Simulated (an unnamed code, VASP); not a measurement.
**Ca2Sc: VASP beside the unnamed code**

```xyz
6
Lattice="0.0000 4.2432 4.2432 4.2432 0.0000 4.2432 4.2432 4.2432 0.0000" Properties=species:S:1:pos:R:3 pbc="T T T"
Ca    5.3040    5.3040    5.3040
Ca    5.3040    3.1824    3.1824
Ca    3.1824    3.1824    5.3040
Ca    3.1824    5.3040    3.1824
Sc    0.0000    0.0000    0.0000
Sc    2.1216    2.1216    2.1216
```

Alike in both runs: task single point; functional PBE; k mesh 4 × 4 × 4; occupations gaussian, width 0.1 eV; no spin polarisation.

|  | VASP | unnamed code |
| --- | --- | --- |
| version | VASP 6.6.1 | unnamed code |
| potentials or method | VASP PAW PBE potentials, release 64 (Ca_sv, Sc_sv) | scalar-relativistic, plane waves, PAW |
| plane-wave cutoff (eV) | 520 | 420 |
| valence electrons in the cell | 62 | 62 |

```csv
,VASP,unnamed code,unnamed code less VASP
gap on the k mesh at the Fermi level (eV),none,none,-
pressure (GPa),13.0,12.9,-0.07
```

A gap of «none» marks a metal or a gap that the smearing closes.

Run times:

- unnamed code: 4 s of wall time on 1 thread of an Arm Neoverse V1, started by `dft run input.yaml --threads 1 --pin off --max-ram 2560MiB --backend cpu --events-out ev --progress --plain --runs-dir out`.

Each time is that of a single run on a host shared with other jobs, which can slow it. A time includes anything else that the run computed. The unnamed code was a development build.
